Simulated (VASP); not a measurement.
Input of a VASP 6.6.1 run:

The input INCAR:

```
SYSTEM = Na2IrBr
ALGO     = Normal         ! electronic algorithm
EDIFF    = 1E-7           ! SCF threshold, eV
ENCUT    = 520            ! plane-wave cutoff, eV
ISIF     = 2              ! what is computed and relaxed
ISMEAR   = -1             ! smearing method
LASPH    = .TRUE.         ! aspherical terms in the spheres
LCHARG   = .FALSE.        ! write CHGCAR
LREAL    = .FALSE.        ! projectors in reciprocal space
LWAVE    = .FALSE.        ! write WAVECAR
NBANDS   = 40             ! bands
NELM     = 100            ! most SCF steps
PREC     = Accurate       ! precision mode
SIGMA    = 0.0393         ! smearing width, eV
```

File KPOINTS:

```
k-points
0
G
  5 3 3
  0 0 0
```

POSCAR

```
Na2IrBr
1.0
    4.0954246400      0.0000000000      0.0000000000
    0.0000000000      6.9805318800      0.0000000000
    0.0000000000     -2.3928704200      6.6723523400
Na Ir Br
4 2 2
Direct
    0.0203700000      0.7684200000      0.2553700000
    0.5212100000      0.7679700000      0.7536400000
    0.0212100000      0.2320300000      0.7463600000
    0.5203700000      0.2315800000      0.2446300000
    0.5201300000      0.5007300000      0.0003400000
    0.0201300000      0.4992700000      0.4996600000
    0.0216200000      0.9994500000      0.9995400000
    0.5216200000      0.0005500000      0.5004600000
```

Potentials or basis: VASP PAW LDA potentials, release 64 (Na_pv, Ir, Br).

Launch:

```sh
$ cat potpaw_LDA.64/Na_pv/POTCAR potpaw_LDA.64/Ir/POTCAR potpaw_LDA.64/Br/POTCAR > POTCAR
$ mpirun -np 1 vasp_std > vasp.out
```

Question: Estimate the band gap on the k mesh.

Answer: Zero (bands 30 and 31 overlap by 0.05 eV).

Question: Estimate the largest force.

Answer: 0.036 eV/Å.

Forces in eV/Å, atoms in the order of the input:
```
Na   0.005  0.010  0.030
Na  -0.002  0.001  0.036
Na  -0.002 -0.001 -0.036
Na   0.005 -0.010 -0.030
Ir   0.005 -0.003  0.001
Ir   0.005  0.003 -0.001
Br  -0.008 -0.010  0.007
Br  -0.008  0.010 -0.007
```

Caveat: spin-orbit coupling is left out, which moves the levels of the heavy elements.

Run time: the LDA single point behind this (8 atoms in its input) took 76 s (wall time) on one MPI rank of AMD EPYC 9R45 (Zen 5). The host was shared, so the time is rough.
